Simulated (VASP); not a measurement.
# NiSb (P6_3/mmc) in VASP: single point with PBE

Aim: the single point of NiSb with PBE.

Everything below comes from runs of VASP 6.6.1. Logs are shortened: lines on timing, memory, paths and dates and some standing lists are left out, and cuts for length are marked.

### 1 The cell of the first run

The structure is hexagonal, space group P6_3/mmc (No. 194). The conventional cell has a = 3.928 Å, b = 3.928 Å, c = 5.120 Å, α = 90.00°, β = 90.00°, γ = 120.00°. Ni (site symmetry -3m) has 2 Ni at 2.56 Å and 6 Sb at 2.60 Å within 3.4 Å. Within 3.5 Å of Sb (site symmetry -6m2) lie 6 Ni at 2.60 Å and 6 Sb at 3.42 Å.

### 2 Single point, PBE, collinear spin, ferromagnetic start

INCAR reads:

```
SYSTEM = NiSb
  PREC = Accurate
  ENCUT = 520
  EDIFF = 1E-7
  ISMEAR = -1
  SIGMA = 0.05
  LREAL = .False.
  LASPH = .True.
  NELM = 150
  ALGO = Normal
  ISIF = 2
  LWAVE = .False.
  LCHARG = .False.
  ISPIN = 2
  MAGMOM = 1.4 1.4 0 0
  LORBIT = 11
  NUPDOWN = 2.8
  LMAXMIX = 4
  GGA = PE
  NBANDS = 27
```

KPOINTS reads:

```
regular mesh
0
Gamma
  10 10 7
  0 0 0
```

POSCAR reads:

```
NiSb
1.0
    3.9280000000      0.0000000000      0.0000000000
   -1.9640000000      3.4017477861      0.0000000000
    0.0000000000      0.0000000000      5.1200000000
Ni Sb
2 2
Direct
    0.0000000000      0.0000000000      0.0000000000
    0.0000000000      0.0000000000      0.5000000000
    0.3333333333      0.6666666667      0.2500000000
    0.6666666667      0.3333333333      0.7500000000
```

Potentials or basis: VASP PAW PBE potentials, release 64 (Ni, Sb).

Command:

```sh
> cat potpaw_PBE.64/Ni/POTCAR potpaw_PBE.64/Sb/POTCAR > POTCAR
> mpirun -np 1 vasp_std > vasp.out
```

OUTCAR:

```text
SYSTEM = NiSb
   PREC = Accurate
   ENCUT = 520
   EDIFF = 1E-7
   ISMEAR = -1
   LREAL = .False.
   LASPH = .True.
   NELM = 150
   ISIF = 2
   ISPIN = 2
   LORBIT = 11
   NUPDOWN = 2.8
   GGA = PE

 ion  position               nearest neighbor table
   1  0.000  0.000  0.000-   2 2.56   2 2.56   4 2.60   3 2.60   4 2.60   3 2.60   4 2.60   3 2.60

   2  0.000  0.000  0.500-   1 2.56   1 2.56   4 2.60   3 2.60   4 2.60   3 2.60   4 2.60   3 2.60

   3  0.333  0.667  0.250-   1 2.60   2 2.60   1 2.60   2 2.60   1 2.60   2 2.60   4 3.42   4 3.42
                             4 3.42   4 3.42   4 3.42   4 3.42
   4  0.667  0.333  0.750-   1 2.60   2 2.60   1 2.60   2 2.60   1 2.60   2 2.60   3 3.42   3 3.42
                             3 3.42   3 3.42   3 3.42   3 3.42

  LATTYP: Found a hexagonal cell.
 ALAT       =     3.9280000000
 C/A-ratio  =     1.3034623218

  Lattice vectors:

 A1 = (   3.9280000000,   0.0000000000,   0.0000000000)
 A2 = (  -1.9640000000,   3.4017477861,   0.0000000000)
 A3 = (   0.0000000000,   0.0000000000,   5.1200000000)

Analysis of symmetry for initial positions (statically):
=====================================================================
 Subroutine PRICEL returns:
 Original cell was already a primitive cell.

 Routine SETGRP: Setting up the symmetry group for a
 hexagonal supercell.

 Subroutine GETGRP returns: Found 24 space group operations
 (whereof 12 operations were pure point group operations)
 out of a pool of 24 trial point group operations.

The static configuration has the point symmetry D_3d.
 The point group associated with its full space group is D_6h.

Analysis of symmetry for dynamics (positions and initial velocities):
=====================================================================
 Subroutine PRICEL returns:
 Original cell was already a primitive cell.

 Routine SETGRP: Setting up the symmetry group for a
 hexagonal supercell.

 Subroutine GETGRP returns: Found 24 space group operations
 (whereof 12 operations were pure point group operations)
 out of a pool of 24 trial point group operations.

The dynamic configuration has the point symmetry D_3d.
 The point group associated with its full space group is D_6h.

Analysis of structural, dynamic, and magnetic symmetry:
=====================================================================
 Subroutine PRICEL returns:
 Original cell was already a primitive cell.

 Routine SETGRP: Setting up the symmetry group for a
 hexagonal supercell.

 Subroutine GETGRP returns: Found 24 space group operations
 (whereof 12 operations were pure point group operations)
 out of a pool of 24 trial point group operations.

The overall configuration has the point symmetry D_3d.
 The point group associated with its full space group is D_6h.

 Subroutine INISYM returns: Found 24 space group operations
 (whereof 12 operations are pure point group operations),
 and found     1 'primitive' translations

----------------------------------------------------------------------------------------

                                     Primitive cell

  volume of cell :      68.4138

  direct lattice vectors                    reciprocal lattice vectors
     3.928000000  0.000000000  0.000000000     0.254582485  0.146983266  0.000000000
    -1.964000000  3.401747786  0.000000000     0.000000000  0.293966532  0.000000000
     0.000000000  0.000000000  5.120000000     0.000000000  0.000000000  0.195312500

  length of vectors
     3.928000000  3.928000000  5.120000000     0.293966532  0.293966532  0.195312500

  position of ions in fractional coordinates (direct lattice)
     0.000000000  0.000000000  0.000000000
     0.000000000  0.000000000  0.500000000
     0.333333333  0.666666667  0.250000000
     0.666666667  0.333333333  0.750000000

  ion indices of the primitive-cell ions
   primitive index   ion index
                 1           1
                 2           2
                 3           3
                 4           4

----------------------------------------------------------------------------------------

 KPOINTS: regular mesh

Automatic generation of k-mesh.
 Grid dimensions read from file:
 generate k-points for:   10   10    7

 Generating k-lattice:

  Cartesian coordinates                     Fractional coordinates (reciprocal lattice)
     0.025458248  0.014698327  0.000000000     0.100000000  0.000000000  0.000000000
     0.000000000  0.029396653  0.000000000     0.000000000  0.100000000  0.000000000
     0.000000000  0.000000000  0.027901786     0.000000000  0.000000000  0.142857143

  Length of vectors
     0.029396653  0.029396653  0.027901786

  Shift w.r.t. Gamma in fractional coordinates (k-lattice)
     0.000000000  0.000000000  0.000000000

 Subroutine IBZKPT returns following result:
 ===========================================

 Found     56 irreducible k-points:

 Following reciprocal coordinates:
            Coordinates               Weight
  0.000000  0.000000  0.000000      1.000000
  0.100000  0.000000  0.000000      6.000000
  0.200000  0.000000  0.000000      6.000000
  0.300000  0.000000  0.000000      6.000000
  0.400000  0.000000  0.000000      6.000000
  0.500000  0.000000  0.000000      3.000000
[... 16 lines left out ...]
  0.300000  0.100000  0.142857     24.000000
  0.400000  0.100000  0.142857     24.000000
 [... further k-points ...]
   k-points           NKPTS =     56   k-points in BZ     NKDIM =     56   number of bands    NBANDS=     27
   number of dos      NEDOS =    301   number of ions     NIONS =      4
   total plane-waves  NPLWV =  36000
   dimension x,y,z NGX =    30 NGY =   30 NGZ =   40
   dimension x,y,z NGXF=    60 NGYF=   60 NGZF=   80
   ions per type =               2   2
   NGX,Y,Z   is equivalent  to a cutoff of  12.70, 12.70, 12.99 a.u.
   NGXF,Y,Z  is equivalent  to a cutoff of  25.39, 25.39, 25.98 a.u.
 SYSTEM =  NiSb
   PREC   = accura    normal or accurate (medium, high low for compatibility)
   ISTART =      0    job   : 0-new  1-cont  2-samecut
   ICHARG =      2    charge: 1-file 2-atom 10-const
   ISPIN  =      2    spin polarized calculation?
   LNONCOLLINEAR =      F non collinear calculations
   LSORBIT =      F    spin-orbit coupling
   LASPH  =      T    aspherical Exc in radial PAW
   ENCUT  =  520.0 eV  38.22 Ry    6.18 a.u.   7.30  7.30  9.52*2*pi/ulx,y,z
   NELM   =    150;   NELMIN=  2; NELMDL= -5     # of ELM steps
   EDIFF  = 0.1E-06   stopping-criterion for ELM
   LREAL  =      F    real-space projection
   EDIFFG = 0.1E-05   stopping-criterion for IOM
   NSW    =      0    number of steps for IOM
   IBRION =     -1    ionic relax: 0-MD 1-quasi-New 2-CG
   NFREE  =      0    steps in history (QN), initial steepest desc. (CG)
   ISIF   =      2    stress and relaxation
   ISYM   =      2    0-nonsym 1-usesym 2-fastsym
   POTIM  = 0.5000    time-step for ionic-motion
   TEBEG  =    0.0;   TEEND  =   0.0 temperature during run
   PSTRESS=    0.0 pullay stress
   NELECT =      30.0000    total number of electrons
   NUPDOWN=       2.8000    fix difference up-down
   EMIN   =  10.00;   EMAX   =-10.00  energy-range for DOS
   EFERMI =   0.00;   METHOD = LEGACY
   ISMEAR =    -1;   SIGMA  =   0.05  broadening in eV -4-tet -1-fermi 0-gaus
   EFERMI_NEDOS =   21; number of points for ismear=-14 and -15
   IALGO  =     38    algorithm
   IMIX   =      4    mixing-type and parameters
     AMIX     =   0.40;   BMIX     =  1.00
     AMIX_MAG =   1.60;   BMIX_MAG =  1.00
  volume/ion in A,a.u.               =      17.10       115.42
  Fermi-wavevector in a.u.,A,eV,Ry     =   1.243753  2.350352 21.047138  1.546921
  Thomas-Fermi vector in A             =   2.378050
   LORBIT       =     11    0 simple, 1 ext, 2 COOP (PROOUT), +10 PAW based schemes
   GGA     = PE    functional components
   LHFCALC =     F    Hartree Fock is set to
   AEXX    =    0.0000 exact exchange contribution
   IVDW    =     0    specifies the selected vdW correction
   LEPSILON=     F    determine dielectric tensor
   LRPA    =     F    only Hartree local field effects (RPA)
 spin polarized calculation
  energy-cutoff  :      520.00
  volume of cell :       68.41
 maximum number of plane-waves:      1860
 NGX is ok and might be reduce to    30

 number of electron      30.0000033 magnetization       2.8000004

 Free energy of the ion-electron system (eV)
  ---------------------------------------------------
  ext. energy  EPLUGINS =         0.00000000
  ---------------------------------------------------
  free energy    TOTEN  =       -18.81367287 eV

  energy without entropy =      -18.79383009  energy(sigma->0) =      -18.80375148

 E-fermi :   9.0479     XC(G=0): -11.5311

 val. band max:       11.2515783426   @ k =   0.2000   0.2000   0.0000
 cond. band min:       9.0626935051   @ k =   0.4000   0.2000   0.4286
 fundamental gap:     -2.1888848375
 Fermi energy:        11.2797533594

 spin component 1

 k-point     1 :       0.0000    0.0000    0.0000
  band No.  band energies     occupation
      1      -3.0604      1.00000
      2       1.5541      1.00000
      3       3.5566      1.00000
      4       5.5775      1.00000
      5       5.5775      1.00000
      6       6.1300      1.00000
[... 709 lines left out ...]
     26      22.6444      0.00000
     27      23.1761      0.00000

 [... further k-points ...]

 spin component 2

 k-point     1 :       0.0000    0.0000    0.0000
  band No.  band energies     occupation
      1      -2.7014      1.00000
      2       1.8765      1.00000
      3       4.0224      1.00000
      4       6.2959      1.00000
      5       6.2959      1.00000
      6       6.9039      1.00000
[... 709 lines left out ...]
     26      23.0199      0.00000
     27      23.5116      0.00000

 [... further k-points ...]

------------------------ aborting loop because EDIFF is reached ----------------------------------------

  FORCE on cell =-STRESS in cart. coord.  units (eV):
  Direction    XX          YY          ZZ          XY          YZ          ZX
  --------------------------------------------------------------------------------------
  -------------------------------------------------------------------------------------
  Total        4.8159542      4.8159542      4.0716450      0.0000000     -0.0000000      0.0000000
  in kB      112.7844889    112.7844889     95.3535660      0.0000000     -0.0000000      0.0000000
  external PRESSURE =     106.9741813 kB  Pullay stress =       0.0000000 kB

 VOLUME and BASIS-vectors are now :
 -----------------------------------------------------------------------------
  energy-cutoff  :      520.00
  volume of cell :       68.41
      direct lattice vectors                 reciprocal lattice vectors
     3.928000000  0.000000000  0.000000000     0.254582485  0.146983266  0.000000000
    -1.964000000  3.401747786  0.000000000     0.000000000  0.293966532  0.000000000
     0.000000000  0.000000000  5.120000000     0.000000000  0.000000000  0.195312500

 POSITION                                       TOTAL-FORCE (eV/Angst)
 -----------------------------------------------------------------------------------
      0.00000      0.00000      0.00000        -0.000000      0.000000     -0.000000
      0.00000      0.00000      2.56000        -0.000000      0.000000     -0.000000
     -0.00000      2.26783      1.28000         0.000000      0.000000      0.000000
      1.96400      1.13392      3.84000        -0.000000     -0.000000      0.000000
 -----------------------------------------------------------------------------------
    total drift:                                0.000000      0.000000     -0.000000

  FREE ENERGIE OF THE ION-ELECTRON SYSTEM (eV)
  ---------------------------------------------------
  free  energy   TOTEN  =       -18.8136728699 eV

  energy  without entropy=      -18.7938300899  energy(sigma->0) =      -18.80375148

 total charge

# of ion       s       p       d       tot
------------------------------------------
    1        0.463   0.500   8.392   9.355
    2        0.463   0.500   8.392   9.355
    3        1.148   1.246   0.074   2.468
    4        1.148   1.246   0.074   2.468
--------------------------------------------------
tot          3.221   3.492  16.933  23.646

 magnetization (x)

# of ion       s       p       d       tot
------------------------------------------
    1        0.026   0.075   0.769   0.869
    2        0.026   0.075   0.769   0.869
    3        0.064   0.190   0.011   0.265
    4        0.064   0.190   0.011   0.265
--------------------------------------------------
tot          0.179   0.530   1.560   2.269
```

It took 6.2 min on 1 thread of Intel Xeon 8481C, shared host; peak memory 0.31 GiB.

Results:

* Free energy: -18.8137 eV
* Pressure: 10.7 GPa
* Net moment: 2.80 μB per cell
* Site moments: Ni +0.87; Sb +0.27 μB
* Valence electrons inside the program's atomic spheres: Ni 9.36; Sb 2.47

Caveat: the cell stands under pressure; spin-orbit coupling is left out, which moves the levels of the heavy elements; the total moment is fixed, so each spin has its own Fermi level and the state may be an excited one.
